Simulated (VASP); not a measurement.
# CrO2 (P4_2/mnm) in VASP: further runs

Aim: see how the results for CrO2 move with the level of theory and the settings. Levels: PBEsol, PBE. Tasks: single point, relaxation of cell and atoms.

All numbers are computed with VASP 6.6.1; they aren't measurements. Logs are shortened: lines on timing, memory, paths and dates and some standing lists are left out, and cuts for length are marked.

### Step 1. The cell of the first run

The structure is tetragonal, space group P4_2/mnm (No. 136). The conventional cell has a = 4.421 Å, b = 4.421 Å, c = 2.917 Å, α = 90.00°, β = 90.00°, γ = 90.00°. Cr (site symmetry mmm) has 6 O at 1.88 to 1.92 Å within 2.5 Å. Within 2.5 Å of O (site symmetry m2m) lie 3 Cr at 1.88 to 1.92 Å and 1 O at 2.49 Å.

### Step 2. Single point, PBEsol, collinear spin, ferromagnetic start

Input file INCAR:

```
SYSTEM = CrO2
  PREC = Accurate
  ENCUT = 700
  EDIFF = 1E-6
  ISMEAR = -1
  SIGMA = 0.05
  LREAL = .False.
  LASPH = .True.
  NELM = 200
  ALGO = Normal
  ISIF = 2
  LWAVE = .False.
  LCHARG = .False.
  ISPIN = 2
  MAGMOM = 1.62 1.3 0 0 0 0
  LORBIT = 11
  LMAXMIX = 4
  GGA = PS
  NBANDS = 39
  GGA_COMPAT = .False.
```

Input file KPOINTS:

```
regular mesh
0
Gamma
  6 6 9
  0 0 0
```

Input file POSCAR:

```
CrO2
1.0
    4.4210000000      0.0000000000      0.0000000000
    0.0000000000      4.4210000000      0.0000000000
    0.0000000000      0.0000000000      2.9170000000
Cr O
2 4
Direct
    0.5000000000      0.5000000000      0.5000000000
    0.0000000000      0.0000000000      0.0000000000
    0.8010000000      0.1990000000      0.5000000000
    0.6990000000      0.6990000000      0.0000000000
    0.1990000000      0.8010000000      0.5000000000
    0.3010000000      0.3010000000      0.0000000000
```

Potentials or basis: VASP PAW PBE potentials, release 64 (Cr_sv, O).

Command:

```bash
> cat potpaw_PBE.64/Cr_sv/POTCAR potpaw_PBE.64/O/POTCAR > POTCAR
> mpirun -np 1 vasp_std > vasp.out
```

OUTCAR:

```text
SYSTEM = CrO2
   PREC = Accurate
   ENCUT = 700
   EDIFF = 1E-6
   ISMEAR = -1
   LREAL = .False.
   LASPH = .True.
   NELM = 200
   ISIF = 2
   ISPIN = 2
   LORBIT = 11
   GGA = PS

 ion  position               nearest neighbor table
   1  0.500  0.500  0.500-   3 1.88   5 1.88   4 1.92   6 1.92   4 1.92   6 1.92
   2  0.000  0.000  0.000-   4 1.88   6 1.88   5 1.92   3 1.92   3 1.92   5 1.92
   3  0.801  0.199  0.500-   1 1.88   2 1.92   2 1.92
   4  0.699  0.699  0.000-   2 1.88   1 1.92   1 1.92
   5  0.199  0.801  0.500-   1 1.88   2 1.92   2 1.92
   6  0.301  0.301  0.000-   2 1.88   1 1.92   1 1.92

  LATTYP: Found a simple tetragonal cell.
 ALAT       =     4.4210000000
 C/A-ratio  =     0.6598054739

  Lattice vectors:

 A1 = (   4.4210000000,   0.0000000000,   0.0000000000)
 A2 = (   0.0000000000,   4.4210000000,   0.0000000000)
 A3 = (   0.0000000000,   0.0000000000,   2.9170000000)

Analysis of symmetry for initial positions (statically):
=====================================================================
 Subroutine PRICEL returns:
 Original cell was already a primitive cell.

 Routine SETGRP: Setting up the symmetry group for a
 simple tetragonal supercell.

 Subroutine GETGRP returns: Found 16 space group operations
 (whereof  8 operations were pure point group operations)
 out of a pool of 16 trial point group operations.

The static configuration has the point symmetry D_2h.
 The point group associated with its full space group is D_4h.

Analysis of symmetry for dynamics (positions and initial velocities):
=====================================================================
 Subroutine PRICEL returns:
 Original cell was already a primitive cell.

 Routine SETGRP: Setting up the symmetry group for a
 simple tetragonal supercell.

 Subroutine GETGRP returns: Found 16 space group operations
 (whereof  8 operations were pure point group operations)
 out of a pool of 16 trial point group operations.

The dynamic configuration has the point symmetry D_2h.
 The point group associated with its full space group is D_4h.

Analysis of structural, dynamic, and magnetic symmetry:
=====================================================================
 Subroutine PRICEL returns:
 Original cell was already a primitive cell.

 Routine SETGRP: Setting up the symmetry group for a
 simple tetragonal supercell.

 Subroutine GETGRP returns: Found  8 space group operations
 (whereof  8 operations were pure point group operations)
[... 143 lines left out ...]
  volume of cell :       57.01
 maximum number of plane-waves:      2428
 NGX is ok and might be reduce to    40

 number of electron      51.9999993 magnetization       3.9994924

 Free energy of the ion-electron system (eV)
  ---------------------------------------------------
  ext. energy  EPLUGINS =         0.00000000
  ---------------------------------------------------
  free energy    TOTEN  =       -53.38572540 eV

  energy without entropy =      -53.37399160  energy(sigma->0) =      -53.37985850

 E-fermi :   6.8537     XC(G=0): -12.2322

 val. band max:        6.8294088117   @ k =   0.5000   0.5000   0.4444
 cond. band min:       6.8776531198   @ k =  -0.1667   0.1667   0.4444
 fundamental gap:      0.0482443081
 Fermi energy:         6.8537133793

 spin component 1

 k-point     1 :       0.0000    0.0000    0.0000
  band No.  band energies     occupation
      1     -66.3999      1.00000
      2     -66.3940      1.00000
      3     -37.9035      1.00000
      4     -37.9034      1.00000
      5     -37.7759      1.00000
      6     -37.7756      1.00000
[... 973 lines left out ...]
     37      18.6620      0.00000
     38      20.0902      0.00000

 [... further k-points ...]

 spin component 2

 k-point     1 :       0.0000    0.0000    0.0000
  band No.  band energies     occupation
      1     -64.1859      1.00000
      2     -64.1792      1.00000
      3     -35.9297      1.00000
      4     -35.9295      1.00000
      5     -35.5875      1.00000
      6     -35.5874      1.00000
[... 973 lines left out ...]
     37      19.1318      0.00000
     38      20.6014      0.00000

 [... further k-points ...]

 [bands above 38 left out]

------------------------ aborting loop because EDIFF is reached ----------------------------------------

  FORCE on cell =-STRESS in cart. coord.  units (eV):
  Direction    XX          YY          ZZ          XY          YZ          ZX
  --------------------------------------------------------------------------------------
  -------------------------------------------------------------------------------------
  Total       -2.2738284     -2.2738284     -3.1255436      0.0011212      0.0000000      0.0000000
  in kB      -63.8985217    -63.8985217    -87.8331948      0.0315074      0.0000000      0.0000000
  external PRESSURE =     -71.8767461 kB  Pullay stress =       0.0000000 kB

 VOLUME and BASIS-vectors are now :
 -----------------------------------------------------------------------------
  energy-cutoff  :      700.00
  volume of cell :       57.01
      direct lattice vectors                 reciprocal lattice vectors
     4.421000000  0.000000000  0.000000000     0.226193169  0.000000000  0.000000000
     0.000000000  4.421000000  0.000000000     0.000000000  0.226193169  0.000000000
     0.000000000  0.000000000  2.917000000     0.000000000  0.000000000  0.342817964

 POSITION                                       TOTAL-FORCE (eV/Angst)
 -----------------------------------------------------------------------------------
      2.21050      2.21050      1.45850        -0.000000      0.000000      0.000000
      0.00000      0.00000      0.00000        -0.000000      0.000000      0.000000
      3.54122      0.87978      1.45850         0.238853     -0.238853      0.000000
      3.09028      3.09028      0.00000        -0.238827     -0.238827      0.000000
      0.87978      3.54122      1.45850        -0.238853      0.238853     -0.000000
      1.33072      1.33072      0.00000         0.238827      0.238827     -0.000000
 -----------------------------------------------------------------------------------
    total drift:                               -0.000000      0.000000     -0.000000

  FREE ENERGIE OF THE ION-ELECTRON SYSTEM (eV)
  ---------------------------------------------------
  free  energy   TOTEN  =       -53.3857254026 eV

  energy  without entropy=      -53.3739916036  energy(sigma->0) =      -53.37985850

 total charge

# of ion       s       p       d       tot
------------------------------------------
    1        2.157   6.051   3.366  11.574
    2        2.156   6.051   3.366  11.574
    3        1.562   3.449   0.000   5.011
    4        1.562   3.449   0.000   5.011
    5        1.562   3.449   0.000   5.011
    6        1.562   3.449   0.000   5.011
--------------------------------------------------
tot         10.560  25.900   6.733  43.193

 magnetization (x)

# of ion       s       p       d       tot
------------------------------------------
    1        0.012   0.012   1.908   1.933
    2        0.012   0.012   1.908   1.933
    3       -0.003  -0.067   0.000  -0.070
    4       -0.003  -0.067   0.000  -0.070
    5       -0.003  -0.067   0.000  -0.070
    6       -0.003  -0.067   0.000  -0.070
--------------------------------------------------
tot          0.013  -0.244   3.817   3.586
```

It took 6 min on 1 thread of Intel Xeon Platinum 8559C (Emerald Rapids), shared host; peak memory 0.44 GiB.

Results:

- Free energy: -53.3857 eV
- Pressure: -7.2 GPa
- Largest force: 0.338 eV/Å
- Band gap on the k mesh: zero (filled and empty bands overlap)
- Net moment: 4.00 μB per cell
- Site moments: Cr +1.93; O -0.07 μB
- Valence electrons inside the program's atomic spheres: Cr 11.57; O 5.01

Forces in eV/Å, atoms in the order of the input:
```
Cr   0.000  0.000  0.000
Cr   0.000  0.000  0.000
O    0.239 -0.239  0.000
O   -0.239 -0.239  0.000
O   -0.239  0.239  0.000
O    0.239  0.239  0.000
```

Caveat: the cell stands under tension; the PAW data sets were made with another functional, which shifts forces and pressure a little; semilocal functionals often make such compounds metallic where correlation or magnetic order opens a gap, which also shifts bond lengths; the run started ferromagnetic, and an antiferromagnetic order may lie lower in energy.

### Step 3. Single point, PBE, collinear spin, ferrimagnetic start

Input file INCAR:

```
SYSTEM = CrO2
ALGO = Normal
EDIFF = 1E-6
ENCUT = 520
GGA = PE
ISIF = 2
ISMEAR = -1
ISPIN = 2
LASPH = .True.
LCHARG = .False.
LMAXMIX = 4
LORBIT = 11
LREAL = .False.
LWAVE = .False.
MAGMOM = 3 -1.5 0 0 0 0
NBANDS = 37
NELM = 150
PREC = Accurate
SIGMA = 0.05
```

Input file KPOINTS:

```
k-points
0
Gamma
  6 6 9
  0 0 0
```

POSCAR is that of step 2.

Potentials or basis: VASP PAW PBE potentials, release 64 (Cr_pv, O).

Command:

```bash
> cat potpaw_PBE.64/Cr_pv/POTCAR potpaw_PBE.64/O/POTCAR > POTCAR
> mpirun -np 1 vasp_std > vasp.out
```

Run time: 5.1 min. Hardware: 1 thread of Intel Xeon 6975P-C (Granite Rapids), shared host; peak memory 0.33 GiB.

The run converged. Its results:

```
Free energy                                           : -49.7432 eV
Pressure                                              : 1.3 GPa
Largest force                                         : 0.269 eV/Å
Net moment                                            : 2.59 μB per cell
Site moments                                          : Cr +2.11, +0.60; O -0.07, -0.03 (each value once) μB
Valence electrons inside the program's atomic spheres : Cr 10.87, 10.86; O 5.03, 5.04 (each value once)
```

Forces on the atoms (eV/Å):
```
Cr   0.000  0.000  0.000
Cr   0.000  0.000  0.000
O    0.190 -0.190  0.000
O    0.072  0.072  0.000
O   -0.190  0.190  0.000
O   -0.072 -0.072  0.000
```

Stress tensor (GPa, compression positive):
```
 3.66 -2.05  0.00
-2.05  3.66  0.00
 0.00  0.00 -3.51
```

Levels at points of the mesh, in eV from the Fermi level:
Spin up:
| k point | band 21 | band 22 | band 23 | band 24 | band 25 | band 26 | band 27 | band 28 | band 29 | band 30 |
| --- | --- | --- | --- | --- | --- | --- | --- | --- | --- | --- |
| (0.00, 0.00, 0.00) | -1.47 | -1.45 | -1.26 | -1.21 | -1.13 | -0.85 | -0.48 | 1.19 | 1.26 | 3.53 |
| (0.50, 0.00, 0.00) | -1.83 | -1.80 | -0.91 | -0.39 | -0.31 | 0.03 | 0.23 | 0.39 | 3.21 | 3.28 |
| (0.50, 0.50, 0.00) | -2.38 | -2.38 | -1.56 | -1.19 | -1.11 | -0.66 | 0.76 | 0.90 | 2.80 | 2.92 |
Spin down:
| k point | band 20 | band 21 | band 22 | band 23 | band 24 | band 25 | band 26 | band 27 |
| --- | --- | --- | --- | --- | --- | --- | --- | --- |
| (0.00, 0.00, 0.00) | -1.57 | -1.53 | -1.05 | -0.74 | 0.35 | 0.37 | 0.83 | 1.07 |
| (0.50, 0.00, 0.00) | -3.10 | -1.88 | -1.86 | -0.28 | 0.98 | 1.20 | 1.51 | 1.80 |
| (0.50, 0.50, 0.00) | -2.66 | -2.49 | -2.37 | -0.80 | 0.39 | 0.69 | 1.09 | 1.58 |

Caveat: the stress differs along the axes, from -4 to 4 GPa; semilocal functionals often make such compounds metallic where correlation or magnetic order opens a gap, which also shifts bond lengths.

### Step 4. Single point, PBE, collinear spin, ferromagnetic start

Input file INCAR:

```
  PREC = Accurate
  ENCUT = 520
  EDIFF = 1E-6
  ISMEAR = -1
  SIGMA = 0.05
  LREAL = F
  LASPH = T
  NELM = 150
  ALGO = Normal
  ISIF = 2
  LWAVE = F
  LCHARG = F
  ISPIN = 2
  MAGMOM = 1.62 1.3 0 0 0 0
  LORBIT = 11
  LMAXMIX = 4
  GGA = PE
  NBANDS = 37
```

Input file KPOINTS:

```
Automatic mesh
0
Gamma
  6 6 9
```

POSCAR is that of step 3.

Command:

```bash
> cat potpaw_PBE.64/Cr_pv/POTCAR potpaw_PBE.64/O/POTCAR > POTCAR
> mpirun -np 1 vasp_std > vasp.out
```

Wall time 1.9 min (1 thread of Intel Xeon 6975P-C (Granite Rapids), shared host); peak memory 0.32 GiB.

Results (log left out):

- Free energy: -50.3433 eV
- Pressure: 3.0 GPa
- Largest force: 0.262 eV/Å
- Band gap on the k mesh: zero (filled and empty bands overlap)
- Net moment: 4.00 μB per cell
- Site moments: Cr +2.10; O -0.07 μB
- Valence electrons inside the program's atomic spheres: Cr 10.86; O 5.04

Forces on the atoms (eV/Å):
```
Cr   0.000  0.000  0.000
Cr   0.000  0.000  0.000
O    0.185 -0.185  0.000
O   -0.185 -0.185  0.000
O   -0.185  0.185  0.000
O    0.185  0.185  0.000
```

Stress tensor (GPa, compression positive):
```
3.31 0.00 0.00
0.00 3.31 0.00
0.00 0.00 2.45
```

Levels at points of the mesh, in eV from the Fermi level:
Spin up:
```tsv
k point	band 23	band 24	band 25	band 26	band 27	band 28	band 29	band 30
(0.00, 0.00, 0.00)	-1.22	-1.19	-1.15	-1.15	-0.62	1.15	1.20	3.71
(0.50, 0.00, 0.00)	-0.84	-0.84	-0.29	-0.29	0.33	0.33	3.35	3.35
(0.50, 0.50, 0.00)	-1.53	-1.53	-1.13	-1.13	0.90	0.90	2.77	2.77
```
Spin down:
```tsv
k point	band 20	band 21	band 22	band 23	band 24	band 25
(0.00, 0.00, 0.00)	-1.38	-1.38	-0.90	0.88	0.93	1.19
(0.50, 0.00, 0.00)	-2.89	-1.71	-1.71	1.57	1.57	1.83
(0.50, 0.50, 0.00)	-2.53	-2.24	-2.24	0.93	0.93	1.22
```

Caveat: the cell stands under pressure; semilocal functionals often make such compounds metallic where correlation or magnetic order opens a gap, which also shifts bond lengths; the run started ferromagnetic, and an antiferromagnetic order may lie lower in energy. With open d or f shells a metallic result of PBE can be an artefact of self-interaction; +U or a hybrid may open a gap.

(Part 1 of 2 ends here.)

The gap in the log of VASP goes by the Fermi energy; the results here count the filled bands.